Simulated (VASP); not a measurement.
# H3C4S4N in VASP: a series of runs

H3C4S4N is run at these levels: r2SCAN+D3(BJ); tasks: single point.

All numbers are computed with VASP 6.6.1; they aren't measurements. Logs are shortened: lines on timing, memory, paths and dates and some standing lists are left out, and cuts for length are marked.

## 1. The cell of the first run

The cell holds a disordered packing, 36 atoms: a = 9.185 Å, b = 9.185 Å, c = 9.185 Å, α = 90.00°, β = 90.00°, γ = 90.00°.

## 2. Single point, r2SCAN+D3(BJ)

File POSCAR:

```
H3C4S4N
1.0
    9.1850580000      0.0000000000      0.0000000000
    0.0000000000      9.1850580000      0.0000000000
    0.0000000000      0.0000000000      9.1850580000
C N H S
12 3 9 12
Direct
    0.0749042630      0.5173728898      0.8208222528
    0.1170270237      0.3643744002      0.8575667132
    0.4299700666      1.0364877391      0.6845356883
    0.3580597967      0.8984156660      0.7141707761
    0.7391570091      0.2291112370      0.9030209717
    0.6295877500      0.2020673141      1.0105652027
    0.8444475800      0.7193095569      0.2048109005
    0.3881303744      0.5152607637      0.3577440665
    0.1919203994      0.8606586915      0.2744457357
    0.8637506698      0.8322103138      0.7293367119
    0.4993436078      0.5153478617      0.8442951585
    0.8734185456      0.2142501441      0.3628501856
    0.1323236064      0.2454747700      0.8952148152
    0.3141841891      0.7873875157      0.7515902458
    0.5459083655      0.1896885137      1.1050665113
   -0.0055633835      0.5540302522      0.8999834296
    0.1653990644      0.5934747500      0.8171314759
    0.0137941426      0.5064965295      0.7201805367
    0.3906888775      1.1169880473      0.7631089537
    0.5481838003      1.0339510104      0.6951834164
    0.4154247039      1.0796121266      0.5668336553
    0.7238604264      0.3366663553      0.8563800033
    0.8549646611      0.2104396075      0.9527539184
    0.7247858424      0.1495036830      0.8066797183
    0.7480518904      0.8563800033      0.1774294730
    0.9119702891      0.5685865021      0.2272495176
    0.2573200953      0.4048096376      0.3354578708
    0.5156309301      0.6226199116      0.3562525136
    0.1245609990      0.8620740337      0.4315813792
    0.2511470260      0.8587534232      0.1201843255
    0.9859926851      0.9222805125      0.8046873520
    0.7360432563      0.7556947381      0.6528320235
    0.5317549437      0.5961421256      0.9868636649
    0.4519840811      0.4197904902      0.7080194812
    0.9756824617      0.1873586427      0.2307878731
    0.7588847017      0.2459646961      0.4909168783
```

File INCAR.step1:

```
SYSTEM = H3C4S4N
ALGO = Normal
EDIFF = 1E-5
ENCUT = 1080
GGA = PE
GGA_COMPAT = .FALSE.
ISMEAR = -1
LASPH = .TRUE.
LCHARG = .FALSE.
LREAL = Auto
LWAVE = .TRUE.
NBANDS = 96
NELM = 120
PREC = Accurate
SIGMA = 0.02
```

File INCAR.step2:

```
SYSTEM = H3C4S4N
ALGO = Normal
EDIFF = 1E-6
ENCUT = 1080
GGA_COMPAT = .FALSE.
ISIF = 2
ISMEAR = -1
ISTART = 1
IVDW = 12
LASPH = .TRUE.
LCHARG = .FALSE.
LMIXTAU = .TRUE.
LREAL = Auto
LWAVE = .FALSE.
METAGGA = R2SCAN
NBANDS = 96
NELM = 120
PREC = Accurate
SIGMA = 0.02
VDW_A1 = 0.49484001
VDW_A2 = 5.73083694
VDW_S6 = 1.0
VDW_S8 = 0.78981345
```

File KPOINTS:

```
k-points
0
G
  1 1 1
  0 0 0
```

Potentials or basis: VASP PAW PBE potentials, release 64 (C_h, N_h, H_h, S).

On the command line:

```
cat potpaw_PBE.64/C_h/POTCAR potpaw_PBE.64/N_h/POTCAR potpaw_PBE.64/H_h/POTCAR potpaw_PBE.64/S/POTCAR > POTCAR
cp INCAR.step1 INCAR
mpirun -np 1 vasp_gam > vasp.out
cp INCAR.step2 INCAR
mpirun -np 1 vasp_gam > vasp.out
```

OUTCAR:

```text
SYSTEM = H3C4S4N
   EDIFF = 1E-6
   ENCUT = 1080
   ISIF = 2
   ISMEAR = -1
   ISTART = 1
   IVDW = 12
   LASPH = .TRUE.
   LREAL = Auto
   METAGGA = R2SCAN
   NELM = 120
   PREC = Accurate
 IVDW          = 12

 ion  position               nearest neighbor table
   1  0.075  0.517  0.821-  18 1.09  17 1.09  16 1.09   2 1.50
   2  0.117  0.364  0.858-  13 1.15   1 1.50
   3  0.430  0.036  0.685-  20 1.09  19 1.09  21 1.16   4 1.46
   4  0.358  0.898  0.714-  14 1.15   3 1.46
   5  0.739  0.229  0.903-  22 1.09  24 1.16  23 1.17   6 1.43
   6  0.630  0.202  0.011-  15 1.16   5 1.43
   7  0.844  0.719  0.205-  26 1.53  25 1.56
   8  0.388  0.515  0.358-  28 1.53  27 1.59
   9  0.192  0.861  0.274-  30 1.52  29 1.57
  10  0.864  0.832  0.729-  32 1.54  31 1.56
  11  0.499  0.515  0.844-  33 1.53  34 1.59
  12  0.873  0.214  0.363-  35 1.55  36 1.60
  13  0.132  0.245  0.895-   2 1.15
  14  0.314  0.787  0.752-   4 1.15
  15  0.546  0.190  0.105-   6 1.16
  16  0.994  0.554  0.900-   1 1.09
  17  0.165  0.593  0.817-   1 1.09
  18  0.014  0.506  0.720-   1 1.09
[... 16 lines left out ...]
  35  0.976  0.187  0.231-  12 1.55
  36  0.759  0.246  0.491-  12 1.60

  LATTYP: Found a simple cubic cell.
 ALAT       =     9.1850580000

  Lattice vectors:

 A1 = (   9.1850580000,   0.0000000000,   0.0000000000)
 A2 = (   0.0000000000,   9.1850580000,   0.0000000000)
 A3 = (   0.0000000000,   0.0000000000,   9.1850580000)

Analysis of symmetry for initial positions (statically):
=====================================================================
 Subroutine PRICEL returns:
 Original cell was already a primitive cell.

 Routine SETGRP: Setting up the symmetry group for a
 simple cubic supercell.

 Subroutine GETGRP returns: Found  1 space group operations
 (whereof  1 operations were pure point group operations)
 out of a pool of 48 trial point group operations.

The static configuration has the point symmetry C_1 .

Analysis of symmetry for dynamics (positions and initial velocities):
=====================================================================
 Subroutine PRICEL returns:
 Original cell was already a primitive cell.

 Routine SETGRP: Setting up the symmetry group for a
 simple cubic supercell.

 Subroutine GETGRP returns: Found  1 space group operations
 (whereof  1 operations were pure point group operations)
 out of a pool of 48 trial point group operations.

The dynamic configuration has the point symmetry C_1 .

 Subroutine INISYM returns: Found  1 space group operations
 (whereof  1 operations are pure point group operations),
 and found     1 'primitive' translations

----------------------------------------------------------------------------------------

                                     Primitive cell

  volume of cell :     774.9001

  direct lattice vectors                    reciprocal lattice vectors
     9.185058000  0.000000000  0.000000000     0.108872475  0.000000000  0.000000000
     0.000000000  9.185058000  0.000000000     0.000000000  0.108872475  0.000000000
     0.000000000  0.000000000  9.185058000     0.000000000  0.000000000  0.108872475

  length of vectors
     9.185058000  9.185058000  9.185058000     0.108872475  0.108872475  0.108872475

  position of ions in fractional coordinates (direct lattice)
     0.074904263  0.517372890  0.820822253
     0.117027024  0.364374400  0.857566713
     0.429970067  0.036487739  0.684535688
     0.358059797  0.898415666  0.714170776
     0.739157009  0.229111237  0.903020972
     0.629587750  0.202067314  0.010565203
[... 28 lines left out ...]
     0.975682462  0.187358643  0.230787873
     0.758884702  0.245964696  0.490916878

  ion indices of the primitive-cell ions
   primitive index   ion index
                 1           1
                 2           2
                 3           3
                 4           4
                 5           5
                 6           6
[... 28 lines left out ...]
                35          35
                36          36

----------------------------------------------------------------------------------------

 KPOINTS: k-points

Automatic generation of k-mesh.
 Grid dimensions read from file:
 generate k-points for:    1    1    1

 Generating k-lattice:

  Cartesian coordinates                     Fractional coordinates (reciprocal lattice)
     0.108872475  0.000000000  0.000000000     1.000000000  0.000000000  0.000000000
     0.000000000  0.108872475  0.000000000     0.000000000  1.000000000  0.000000000
     0.000000000  0.000000000  0.108872475     0.000000000  0.000000000  1.000000000

  Length of vectors
     0.108872475  0.108872475  0.108872475

  Shift w.r.t. Gamma in fractional coordinates (k-lattice)
     0.000000000  0.000000000  0.000000000

 Subroutine IBZKPT returns following result:
 ===========================================

 Found      1 irreducible k-points:

 Following reciprocal coordinates:
            Coordinates               Weight
  0.000000  0.000000  0.000000      1.000000
   k-points           NKPTS =      1   k-points in BZ     NKDIM =      1   number of bands    NBANDS=     96
   number of dos      NEDOS =    301   number of ions     NIONS =     36
   total plane-waves  NPLWV = 941192
   dimension x,y,z NGX =    98 NGY =   98 NGZ =   98
   dimension x,y,z NGXF=   196 NGYF=  196 NGZF=  196
   ions per type =              12   3   9  12
   NGX,Y,Z   is equivalent  to a cutoff of  17.74, 17.74, 17.74 a.u.
   NGXF,Y,Z  is equivalent  to a cutoff of  35.48, 35.48, 35.48 a.u.
 SYSTEM =  H3C4S4N
   PREC   = accura    normal or accurate (medium, high low for compatibility)
   ISTART =      1    job   : 0-new  1-cont  2-samecut
   ICHARG =      0    charge: 1-file 2-atom 10-const
   ISPIN  =      1    spin polarized calculation?
   LNONCOLLINEAR =      F non collinear calculations
   LSORBIT =      F    spin-orbit coupling
   LASPH  =      T    aspherical Exc in radial PAW
   ENCUT  = 1080.0 eV  79.38 Ry    8.91 a.u.  24.61 24.61 24.61*2*pi/ulx,y,z
   NELM   =    120;   NELMIN=  2; NELMDL=  0     # of ELM steps
   EDIFF  = 0.1E-05   stopping-criterion for ELM
   LREAL  =      T    real-space projection
   EDIFFG = 0.1E-04   stopping-criterion for IOM
   NSW    =      0    number of steps for IOM
   IBRION =     -1    ionic relax: 0-MD 1-quasi-New 2-CG
   NFREE  =      0    steps in history (QN), initial steepest desc. (CG)
   ISIF   =      2    stress and relaxation
   ISYM   =      2    0-nonsym 1-usesym 2-fastsym
   POTIM  = 0.5000    time-step for ionic-motion
   TEBEG  =    0.0;   TEEND  =   0.0 temperature during run
   PSTRESS=    0.0 pullay stress
   NELECT =     144.0000    total number of electrons
   NUPDOWN=      -1.0000    fix difference up-down
   EMIN   =  10.00;   EMAX   =-10.00  energy-range for DOS
   EFERMI =   0.00;   METHOD = LEGACY
   ISMEAR =    -1;   SIGMA  =   0.02  broadening in eV -4-tet -1-fermi 0-gaus
   EFERMI_NEDOS =   21; number of points for ismear=-14 and -15
   IALGO  =     38    algorithm
   IMIX   =      4    mixing-type and parameters
     AMIX     =   0.40;   BMIX     =  1.00
     AMIX_MAG =   1.60;   BMIX_MAG =  1.00
  volume/ion in A,a.u.               =      21.53       145.26
  Fermi-wavevector in a.u.,A,eV,Ry     =   0.934216  1.765411 11.874603  0.872759
  Thomas-Fermi vector in A             =   2.060997
   LORBIT       =      0    0 simple, 1 ext, 2 COOP (PROOUT), +10 PAW based schemes
   METAGGA = R2SCAN    functional components
   LHFCALC =     F    Hartree Fock is set to
   AEXX    =    0.0000 exact exchange contribution
   IVDW    =    12    specifies the selected vdW correction
   LEPSILON=     F    determine dielectric tensor
   LRPA    =     F    only Hartree local field effects (RPA)
 non-spin polarized calculation
  energy-cutoff  :     1080.00
  volume of cell :      774.90
 maximum number of plane-waves:     31263
 NGX is ok and might be reduce to    98
   NGX = 49   NGY = 49   NGZ = 49

 number of electron     143.9999999 magnetization

 Free energy of the ion-electron system (eV)
  ---------------------------------------------------
  ext. energy  EPLUGINS =         0.00000000
  ---------------------------------------------------
  free energy    TOTEN  =      -268.33934738 eV

  energy without entropy =     -268.33934738  energy(sigma->0) =     -268.33934738

 E-fermi :  -1.3827     XC(G=0):  -7.1456

 val. band max:       -1.9142256770   @ k =   0.0000   0.0000   0.0000
 cond. band min:       1.6352824297   @ k =   0.0000   0.0000   0.0000
 fundamental gap:      3.5495081067
 Fermi energy:        -1.3826921743

 k-point     1 :       0.0000    0.0000    0.0000
  band No.  band energies     occupation
      1     -19.4234      2.00000
      2     -19.2504      2.00000
      3     -18.9978      2.00000
      4     -17.8417      2.00000
      5     -17.7860      2.00000
      6     -17.6394      2.00000
[... 76 lines left out ...]
     83       2.3287      0.00000
     84       2.4482      0.00000
 [bands above 84 left out]

------------------------ aborting loop because EDIFF is reached ----------------------------------------

 Edisp (eV)   -1.67971

 E8    (eV) :    -0.3902

  FORCE on cell =-STRESS in cart. coord.  units (eV):
  Direction    XX          YY          ZZ          XY          YZ          ZX
  --------------------------------------------------------------------------------------
  -------------------------------------------------------------------------------------
  Total      -6.40363    -4.21537    -8.08571    -0.46921    -1.93007     1.36347
  in kB     -13.24009    -8.71566   -16.71795    -0.97014    -3.99060     2.81910
  external pressure =      -12.89 kB  Pullay stress =        0.00 kB

 VOLUME and BASIS-vectors are now :
 -----------------------------------------------------------------------------
  energy-cutoff  :     1080.00
  volume of cell :      774.90
      direct lattice vectors                 reciprocal lattice vectors
     9.185058000  0.000000000  0.000000000     0.108872475  0.000000000  0.000000000
     0.000000000  9.185058000  0.000000000     0.000000000  0.108872475  0.000000000
     0.000000000  0.000000000  9.185058000     0.000000000  0.000000000  0.108872475

 POSITION                                       TOTAL-FORCE (eV/Angst)
 -----------------------------------------------------------------------------------
      0.68800      4.75210      7.53930        -0.188453     -1.696772      0.307935
      1.07490      3.34680      7.87680        -0.531586      1.396091      0.316167
      3.94930      0.33514      6.28750        -0.335070      0.890145     -1.592051
      3.28880      8.25200      6.55970         1.286639      0.770345     -0.150377
      6.78920      2.10440      8.29430         1.486112     -1.728294     -0.901931
      5.78280      1.85600      0.09704        -0.883362      0.120186      1.411560
[... 28 lines left out ...]
      8.96170      1.72090      2.11980        -0.287367      0.011795      0.559094
      6.97040      2.25920      4.50910         1.649834     -0.428152     -1.671491
 -----------------------------------------------------------------------------------
    total drift:                                0.024357      0.013971     -0.010549

  FREE ENERGIE OF THE ION-ELECTRON SYSTEM (eV)
  ---------------------------------------------------
  free  energy   TOTEN  =      -270.0190594659 eV

  energy  without entropy=     -270.0190594659  energy(sigma->0) =     -270.01905947
```

Wall time 20 min (1 thread of AMD EPYC 7R43 (Zen 3), shared host); peak memory 1.9 GiB.

What came out:

| Property | Result |
| --- | --- |
| Free energy | -270.0191 eV |
| Pressure | -1.3 GPa |
| Largest force | 2.491 eV/Å |
| Band gap on the k mesh | 3.55 eV |
| Dispersion energy per atom | -0.047 eV |

Forces on the atoms (eV/Å):
```
C   -0.188 -1.697  0.308
C   -0.532  1.396  0.316
C   -0.335  0.890 -1.592
C    1.287  0.770 -0.150
C    1.486 -1.728 -0.902
C   -0.883  0.120  1.412
C   -1.346  0.718 -0.379
C   -1.820 -1.516 -0.772
C   -1.033  0.017  2.071
C    0.660  0.983  0.520
C   -0.903 -1.402 -1.237
C   -1.443  0.359  1.092
N    0.190 -0.047 -0.182
N   -0.404 -0.340  0.000
N    0.757 -0.079 -1.008
H    0.142 -0.040  0.294
H    0.054 -0.105 -0.273
H    0.264  0.422 -0.454
H   -0.151  0.046 -0.209
H   -0.057 -0.598  0.241
H   -0.300 -0.760  1.723
H    0.313  0.216  0.147
H   -1.912  0.471 -0.971
H    0.394  0.975  1.378
S    0.599 -0.040  0.157
S    0.728 -0.593  0.195
S    1.311  1.080  0.495
S    0.537  0.390  0.309
S    0.480 -0.003 -0.844
S    0.601  0.017 -1.266
S   -0.367 -0.442 -0.172
S   -0.359 -0.522 -0.329
S    0.259  0.296  0.070
S    0.610  1.164  1.126
S   -0.287  0.012  0.559
S    1.650 -0.428 -1.671
```

Stress tensor (GPa, compression positive):
```
-1.32 -0.10  0.28
-0.10 -0.87 -0.40
 0.28 -0.40 -1.67
```

Caveat: the k points lie up to 0.68 Å⁻¹ apart; the PAW data sets were made with another functional, which shifts forces and pressure a little.

(Part 1 of 2 ends here.)
